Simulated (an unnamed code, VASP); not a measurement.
## GaAgC4N4: VASP beside the unnamed code

```
Ga Ag C N
1.0
     6.02502    0.00000    0.00000
     0.00000    6.02502    0.00000
     0.00000    0.00000    6.02502
Ga Ag C N
1 1 4 4
Cartesian
  3.0125 3.0125 3.0125
  0.0000 0.0000 0.0000
  1.2484 1.2484 1.2484
  1.2484 4.7766 4.7766
  4.7766 1.2484 4.7766
  4.7766 4.7766 1.2484
  1.9248 1.9248 1.9248
  1.9248 4.1002 4.1002
  4.1002 1.9248 4.1002
  4.1002 4.1002 1.9248
```

Alike in both runs: functional PBE; k mesh 4 × 4 × 4; occupations gaussian, width 0.1 eV; no spin polarisation.

The unnamed code relaxed the structure, and its values are those at the end. VASP's run is a single point on that final structure, the one shown.

|  | VASP | unnamed code |
| --- | --- | --- |
| version | VASP 6.6.1 | unnamed code |
| potentials or method | VASP PAW PBE potentials, release 64 (Ga_d, Ag, C, N) | scalar-relativistic, plane waves, PAW |
| plane-wave cutoff (eV) | 520 | 420 |
| valence electrons in the cell | 60 | 68 |

VASP gave:

* gap on the k mesh at the Fermi level (eV): 4.32
* least direct gap on the mesh (eV): 4.40
* pressure (GPa): 0.4
* rms of the force components (eV/Å): 0.199

Q: What did the unnamed code give for the same quantities?

A: gap on the k mesh at the Fermi level (eV): 4.30; least direct gap on the mesh (eV): 4.39; pressure (GPa): 0.2; rms of the force components (eV/Å): 0.007.

One of these differences is far larger than is usual between the two programs; its cause wasn't traced. The functional is the same, so the differences come from potentials, cutoffs and numerics. VASP's potentials hold 60 valence electrons a cell and the unnamed code's 68, so a difference there can come from the potentials and not from the codes.

Noted on VASP's run: the standard files for N, O and F lose accuracy on very short bonds.

How long it took:

|  | VASP | unnamed code |
| --- | --- | --- |
| wall time | not given | 45 s |
| run on | 1 core | 1 thread |
| processor | Intel Xeon Platinum 8488C (Sapphire Rapids) | Intel Xeon Platinum 8175M (Skylake/Cascade Lake) |
| launch command | `mpirun -np 1 vasp_std > vasp.out` | `dft run input.yaml --threads 1 --pin off --max-ram 2560MiB --backend cpu --events-out ev --progress --plain --runs-dir out` |

Each run was timed once on a host shared with other jobs, which can slow it. The unnamed code's time covers its whole relaxation, of 5 steps. The unnamed code was a development build. These times show the scale of the cost.
